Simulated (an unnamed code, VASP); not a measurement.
**One calculation of Zr27AlH9C3O54, two programs**

```
Zr O C H Al
1.0
    10.79752    0.00000    0.00000
     5.39876    9.35093    0.00000
     0.00000    0.00000   22.84678
Zr O C H Al
27 54 3 9 1
Direct
  0.11111 0.11111 0.14158
  0.44444 0.11111 0.14158
  0.77778 0.11111 0.14158
  0.11111 0.44444 0.14158
  0.44444 0.44444 0.14158
  0.77778 0.44444 0.14158
  0.11111 0.77778 0.14158
  0.44444 0.77778 0.14158
  0.77778 0.77778 0.14158
  0.88441 0.22445 0.26821
  0.22262 0.22099 0.26729
  0.55767 0.22544 0.26928
  0.88869 0.55476 0.26848
  0.22308 0.55513 0.26831
  0.55758 0.55025 0.26914
  0.88866 0.88989 0.26849
  0.22264 0.88970 0.26725
  0.55369 0.88988 0.26798
  0.99762 0.00152 0.39536
  0.33590 0.99882 0.39350
  0.66902 0.99908 0.39588
  0.99764 0.33424 0.39553
  0.33190 0.32953 0.39454
  0.67102 0.33188 0.41355
  0.00351 0.66486 0.39393
  0.33141 0.67224 0.39459
  0.66889 0.66559 0.39564
  0.10314 0.11513 0.42854
  0.44900 0.11070 0.42783
  0.78328 0.09555 0.43353
  0.10954 0.44675 0.42884
  0.42489 0.45394 0.44214
  0.78422 0.45378 0.43291
  0.10987 0.77673 0.42888
  0.44873 0.77340 0.42810
  0.77680 0.77833 0.42912
  0.88889 0.22222 0.17374
  0.22222 0.22222 0.17374
  0.55556 0.22222 0.17374
  0.88889 0.55556 0.17374
  0.22222 0.55556 0.17374
  0.55556 0.55556 0.17374
  0.88889 0.88889 0.17374
  0.22222 0.88889 0.17374
  0.55556 0.88889 0.17374
  0.00025 0.00565 0.30241
  0.33140 0.00093 0.30143
  0.66087 0.00892 0.30301
  0.00004 0.32746 0.30256
  0.33649 0.32722 0.30113
  0.66793 0.33281 0.28803
  0.00442 0.66462 0.30060
  0.33651 0.66964 0.30120
  0.66089 0.66335 0.30291
  0.11290 0.11026 0.23471
  0.44368 0.10862 0.23520
  0.78199 0.10331 0.23519
  0.11095 0.44280 0.23678
  0.43721 0.44810 0.23560
  0.78208 0.44799 0.23515
  0.11104 0.77951 0.23673
  0.44366 0.78101 0.23517
  0.77598 0.77868 0.23835
  0.86912 0.23160 0.36658
  0.22320 0.22123 0.36449
  0.55779 0.24196 0.36695
  0.88949 0.55728 0.36117
  0.23037 0.55141 0.36230
  0.55779 0.53374 0.36705
  0.88958 0.88706 0.36127
  0.22293 0.88904 0.36451
  0.55455 0.88908 0.36256
  0.00000 0.00000 0.10942
  0.33333 0.00000 0.10942
  0.66667 0.00000 0.10942
  0.00000 0.33333 0.10942
  0.33333 0.33333 0.10942
  0.66667 0.33333 0.10942
  0.00000 0.66667 0.10942
  0.33333 0.66667 0.10942
  0.66667 0.66667 0.10942
  0.68518 0.33563 0.52198
  0.38997 0.62526 0.55634
  0.39553 0.30577 0.55289
  0.70434 0.42093 0.53717
  0.67093 0.28253 0.56081
  0.78908 0.24808 0.50631
  0.43329 0.68734 0.53537
  0.27247 0.69072 0.55439
  0.41922 0.61554 0.60298
  0.28143 0.34525 0.54391
  0.40666 0.29947 0.60090
  0.45523 0.19566 0.53613
  0.45770 0.43570 0.52055
```

Alike in both runs: task single point; functional revPBE; dispersion D3(BJ); k mesh 1 × 1 × 1; occupations gaussian, width 0.03 eV; no spin polarisation.

```csv
,VASP,unnamed code
version,VASP 6.6.1,unnamed code
potentials or method,"VASP PAW PBE potentials, release 64 (Zr_sv, O, C, H, Al)","scalar-relativistic, plane waves, PAW"
plane-wave cutoff (eV),520,420
valence electrons in the cell,672,672
```

```tsv
	VASP	unnamed code	unnamed code less VASP
rms of the force components (eV/Å)	0.166	0.167	+0.0016
```

VASP's potentials were made for PBE, not for revPBE.

The k mesh is coarse, so the values compare programs but aren't converged.

Cost of the runs:

- unnamed code: 5.3 s of wall time on 1 NVIDIA H100 GPU, with 4 threads of an AMD EPYC 7R13 (Zen 3).

Each run was timed once on a shared host, so it is rough. A time includes anything else that the run computed. The unnamed code was a development build.
